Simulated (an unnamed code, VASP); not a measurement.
## Two plane-wave programs on Se

```
Se
1.0
     2.43145    0.00000    0.00000
    -0.81048    2.29240    0.00000
    -0.81048   -1.14620    1.98527
Se
1
Direct
  0.00000 0.00000 0.00000
```

Alike in both runs: task relaxation of cell and atoms; functional PBE; dispersion D3(BJ); k mesh 19 × 19 × 19; occupations methfessel-paxton of order 1, width 0.05 eV; no spin polarisation.

|  | VASP | unnamed code |
| --- | --- | --- |
| version | VASP 6.6.1 | unnamed code |
| potentials or method | VASP PAW PBE potentials, release 64 (Se), cutoff 500 eV | plane waves, PAW |
| valence electrons in the cell | 6 | 16 |

|  | VASP | unnamed code | unnamed code less VASP |
| --- | --- | --- | --- |
| relaxed volume (Å³/atom) | 19.51 | 19.51 | +0.002 |
| relaxed length of the cell vector where the two differ most in proportion (Å) | 2.937 | 2.938 | +0.0001 |

VASP's potentials hold 6 valence electrons a cell and the unnamed code's 16, so a difference there can come from the potentials and not from the codes.

Noted on VASP's run: the volume moved by over 15 %.
